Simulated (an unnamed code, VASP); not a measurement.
# Two plane-wave programs on TiAl3

```
Ti Al
1.0
     3.94834    0.00000    0.00000
     0.00000    3.94834    0.00000
     0.00000    0.00000    3.94834
Ti Al
1 3
Direct
  0.00000 0.00000 0.00000
  0.45251 0.50000 0.00000
  0.45251 0.00000 0.50000
  0.95251 0.50000 0.50000
```

Change from the starting cell: all Al atoms moved +0.188 Å, as atom 2 towards its neighbour atom 2 (Al) at 3.948 Å.

Alike in both runs: task single point; functional PBEsol; k mesh 12 × 12 × 12; occupations gaussian, width 0.15 eV; no spin polarisation.

```csv
,VASP,unnamed code
version,VASP 6.6.1,unnamed code
potentials or method,"VASP PAW PBE potentials, release 64 (Ti_sv, Al)","scalar-relativistic, plane waves, PAW"
plane-wave cutoff (eV),520,420
valence electrons in the cell,21,21
```

|  | VASP | unnamed code | unnamed code less VASP |
| --- | --- | --- | --- |
| gap on the k mesh at the Fermi level (eV) | none | none | - |
| pressure (GPa) | 1.1 | 1.2 | +0.06 |
| traceless stress, the component that is largest in VASP (GPa) | 0.29 | 0.30 | +0.005 |
| rms of the force components (eV/Å) | 0.598 | 0.596 | -0.0026 |

VASP's potentials were made for PBE, not for PBEsol. Atom by atom the forces differ by 0.003 eV/Å (rms over components). A gap of «none» marks a metal or a gap that the smearing closes.

How long it took:

|  | VASP | unnamed code |
| --- | --- | --- |
| wall time | not given | 7.7 s |
| run on | 1 core | 1 thread |
| processor | AMD EPYC 9R14 (Zen 4) | Intel Xeon 6975P-C (Granite Rapids) |
| launch command | `mpirun -np 1 vasp_std > vasp.out` | `dft run input.yaml --threads 1 --pin off --max-ram 2560MiB --backend cpu --events-out ev --progress --plain --runs-dir out` |

Each run was timed once on a shared host, so it is rough. A time includes anything else that the run computed. The unnamed code was a development build. These times show the scale of the cost.
